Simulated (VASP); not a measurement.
Runs of VASP 6.6.1 on TiAl3. The structure is that of space group I4/mmm (No. 139), or close to it. The cells are those of the table. 

```csv
cell,cutoff (eV),further INCAR settings,second try,gap on the mesh (eV),pressure (GPa)
"a = 3.730, b = 3.730, c = 8.364 Å, 8 atoms",520,ALGO = Fast; EDIFF = 1e-06; NBANDS = 31,-,none,11.6
"a = 3.884, b = 3.884, c = 8.709 Å, 8 atoms",520,ALGO = Fast; EDIFF = 1e-07; NBANDS = 31,-,none,(a)
"a = 3.961, b = 3.961, c = 8.468 Å, 8 atoms",550,ALGO = All; EDIFF = 1e-06; NBANDS = 31,not_converged,none,(b)
"a = 3.768, b = 3.768, c = 8.450 Å, 8 atoms",520,ALGO = Fast; EDIFF = 1e-06; NBANDS = 31,-,none,7.2
"a = 3.845, b = 3.845, c = 8.623 Å, 8 atoms",520,ALGO = Fast; EDIFF = 1e-06; NBANDS = 31,-,none,0.0
```

Alike in all rows: task single point; level PBE; potentials or basis VASP PAW PBE potentials, release 64 (Ti_sv, Al); no spin polarisation; k mesh 10 × 10 × 4; smearing gaussian 0.1 eV.

Question: Fill in the values left out.

Answer: (a) -3.0; (b) -4.0.

Caveats: the cell stands under pressure (at least some runs); the cell stands under tension (at least some runs); the stress differs along the axes, from -6 to 1 GPa (at least some runs).

A gap of «none» marks levels without a gap at the run's occupations.

Run times: 5 timed runs behind this (PBE single point; inputs of 8 atoms) took 60 s to 15 min of wall time each (median 5.8 min), on 1 to 4 MPI ranks of Intel Xeon 6975P-C (Granite Rapids). Launch command of the longest: `mpirun -np 1 vasp_std > vasp.out`. The hosts were shared, so the times are rough.
